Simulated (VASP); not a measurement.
Set up this calculation in VASP 6.6.1, as the native input.

| Quantity | Value |
| --- | --- |
| Task | relaxation of cell and atoms |
| Functional | PBE |
| Potentials or basis | VASP PAW PBE potentials, release 64 (Be, Zn, Se) |
| Cutoff | 600 eV |
| k mesh | 6 × 6 × 2 |
| Occupations | gaussian, width 0.1 eV |
| Spin | no spin polarisation |
| Dipole correction | no |
| Further INCAR settings | ALGO = Normal; EDIFF = 1e-06; IBRION = 2; EDIFFG = -0.04; NSW = 90; ISIF = 3 |

The structure of Be2ZnSe3 lies in POSCAR:

```
Be2ZnSe3
1.0
    3.7727717700      0.0000000000      0.0000000000
   -1.8863858900      3.2673162000      0.0000000000
    0.0000000000      0.0000000000      9.2413657600
Be Zn Se
2 1 3
Direct
    0.0000000000      0.0000000000      0.0000000000
    0.6666666700      0.3333333300      0.3333333300
    0.3333333300      0.6666666700      0.6666666700
    0.0000000000      0.0000000000      0.7500000000
    0.3333333300      0.6666666700      0.4166666700
    0.6666666700      0.3333333300      0.0833333300
```

The input as run:

INCAR

```
PREC = Accurate ; ENCUT = 600
EDIFF = 1E-6 ; ISMEAR = 0
SIGMA = 0.1 ; LREAL = False
LASPH = True ; NELM = 80
ALGO = Normal ; ISIF = 3
LWAVE = False ; LCHARG = False
GGA = PE ; IBRION = 2
NSW = 90 ; EDIFFG = -0.04
```

KPOINTS

```
Automatic mesh
0
Gamma
  6 6 2
```

Potentials or basis: VASP PAW PBE potentials, release 64 (Be, Zn, Se).

Command:

```sh
$ cat potpaw_PBE.64/Be/POTCAR potpaw_PBE.64/Zn/POTCAR potpaw_PBE.64/Se/POTCAR > POTCAR
$ mpirun -np 1 vasp_std > vasp.out
```

It gave:

```
Relaxed volume                        : 19.45 Å³/atom
Relaxed cell                          : a = 3.799 Å, b = 3.799 Å, c = 9.341 Å, α = 90.00°, β = 90.00°, γ = 120.00°
Space group after relaxing (to 0.1 Å) : P3m1 (No. 156)
Energy gained by relaxing             : 56.1 meV/atom
Ionic steps                           : 9
Pressure after relaxing               : -0.1 GPa
Largest force after relaxing          : 0.011 eV/Å
Band gap on the k mesh                : 2.37 eV (least direct gap 2.51 eV)
```

Wall time 3.5 min on 1 thread of AMD EPYC 7R13 Processor (Zen 3), with other jobs on the host, peak memory 0.25 GiB.
